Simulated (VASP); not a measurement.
A run of VASP 6.6.1:

File INCAR:

```
SYSTEM = Ca3ZnSe4
PREC = Accurate
ENCUT = 500
EDIFF = 1E-6
ISMEAR = 0
SIGMA = 0.01
LREAL = .FALSE.
LASPH = .TRUE.
NELM = 120
ALGO = Normal
ISIF = 2
LWAVE = .FALSE.
LCHARG = .FALSE.
GGA = PE
NBANDS = 43
GGA_COMPAT = .FALSE.
```

The input KPOINTS:

```
regular mesh
0
G
  4 4 4
  0 0 0
```

Contents of POSCAR:

```
Ca3ZnSe4
1.0
    6.3818300000      0.0000000000      0.0000000000
    0.0000000000      6.3818300000      0.0000000000
    0.0000000000      0.0000000000      6.3818300000
Ca Zn Se
3 1 4
Direct
    0.0000000000      0.5000000000      0.5000000000
    0.5000000000      0.5000000000      0.0000000000
    0.5000000000      0.0000000000      0.5000000000
    0.0000000000      0.0000000000      0.0000000000
    0.7699100000      0.7699100000      0.2300900000
    0.7699100000      0.2300900000      0.7699100000
    0.2300900000      0.7699100000      0.7699100000
    0.2300900000      0.2300900000      0.2300900000
```

Potentials or basis: VASP PAW PBE potentials, release 64 (Ca_sv, Zn, Se).

Launch:

```console
$ cat potpaw_PBE.64/Ca_sv/POTCAR potpaw_PBE.64/Zn/POTCAR potpaw_PBE.64/Se/POTCAR > POTCAR
$ mpirun -np 1 vasp_std > vasp.out
```

Hardware: 1 thread of Intel Xeon 8481C, on a shared host.

How long does it take, and how much memory?

Wall time 90 s on 1 thread of Intel Xeon 8481C (shared host), peak memory 0.37 GiB. Counts: scf iterations 15, k points 10.
